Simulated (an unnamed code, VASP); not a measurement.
# GaN in VASP and in the unnamed code

INCAR

```
SYSTEM = GaN
PREC = Accurate
ENCUT = 520
EDIFF = 1E-7
ISMEAR = -1
SIGMA = 0.02
LREAL = .FALSE.
LASPH = .TRUE.
NELM = 100
ALGO = Normal
ISIF = 2
LWAVE = .FALSE.
LCHARG = .FALSE.
GGA = PE
NBANDS = 26
```

The input KPOINTS:

```
Automatic mesh
0
G
  12 12 6
  0 0 0
```

Contents of POSCAR:

```
GaN
1.0
    3.1831494038      0.0000000000      0.0000000000
   -1.5915747019      2.7566882477      0.0000000000
    0.0000000000      0.0000000000      5.1836255107
Ga N
2 2
Direct
    0.3333333333      0.6666666667     -0.0008868064
    0.6666666667      0.3333333333      0.4991131936
    0.3333333333      0.6666666667      0.3758868064
    0.6666666667      0.3333333333      0.8758868064
```

Input for the unnamed code:

```yaml
crystal:
  lattice:
    - [3.1831494038, 0.0, 0.0]
    - [-1.5915747019, 2.7566882477, 0.0]
    - [0.0, 0.0, 5.1836255107]
  atoms:
    - { symbol: Ga, position: [0.3333333333, 0.6666666667, -0.0008868064] }
    - { symbol: Ga, position: [0.6666666667, 0.3333333333, 0.4991131936] }
    - { symbol: "N", position: [0.3333333333, 0.6666666667, 0.3758868064] }
    - { symbol: "N", position: [0.6666666667, 0.3333333333, 0.8758868064] }
kpoints:
  mp_grid: { grid: [12, 12, 6] }
  band_path:
    path:
      - [[0.0, 0.0, 0.0], [0.5, 6.637317568321e-17, -3.923220319664e-19], [0.3333333333333, 0.3333333333333, -7.846440639327e-19], [0.0, 0.0, 0.0], [7.428269403092e-51, 1.091957918323e-35, 0.5], [0.5, 6.626224462031e-17, 0.5], [0.3333333333333, 0.3333333333333, 0.5], [7.428269403092e-51, 1.091957918323e-35, 0.5]]
      - [[0.5, 6.626224462031e-17, 0.5], [0.5, 6.637317568321e-17, -3.923220319664e-19]]
      - [[0.3333333333333, 0.3333333333333, 0.5], [0.3333333333333, 0.3333333333333, -7.846440639327e-19]]
    npoints: 10
hamiltonian:
  xc: pbe
scf:
  occupations: { method: fermi_dirac, width: 0.02 }
  n_extra_bands: 5
output:
  forces: true
  stress: true
  eigenvalues: true
  write_density: true
  write_potential: true
  elf: true
  volumetric_format: npy
```

Alike in both runs: task single point; functional PBE; k mesh 12 × 12 × 6; occupations fermi-dirac, width 0.02 eV; no spin polarisation.

```csv
,VASP,unnamed code
version,VASP 6.6.1,unnamed code
potentials or method,"VASP PAW PBE potentials, release 64 (Ga_d, N)","plane waves, PAW"
plane-wave cutoff (eV),520,420
valence electrons in the cell,36,36
```

VASP gave:

* gap on the k mesh at the Fermi level (eV): 1.94
* pressure (GPa): 6.2
* traceless stress, the component that is largest in VASP (GPa): 0.08

Problem. Which values does the unnamed code return?

Solution. gap on the k mesh at the Fermi level (eV): 1.93; pressure (GPa): 6.2; traceless stress, the component that is largest in VASP (GPa): 0.05.

Cost of the runs:

|  | VASP | unnamed code |
| --- | --- | --- |
| wall time | not given | 4 s |
| run on | 1 core | 4 threads |
| processor | Intel Xeon 8259CL | Arm Neoverse V1 |
| launch command | `mpirun -np 1 vasp_std > vasp.out` | `dft run input.yaml --threads 4 --pin off --max-ram 7372MiB --backend cpu --events-out ev --progress --plain --runs-dir out` |

Each time is that of a single run on a host shared with other jobs, which can slow it. A run may also have computed things that aren't shown. The unnamed code was a development build. These times show the scale of the cost.
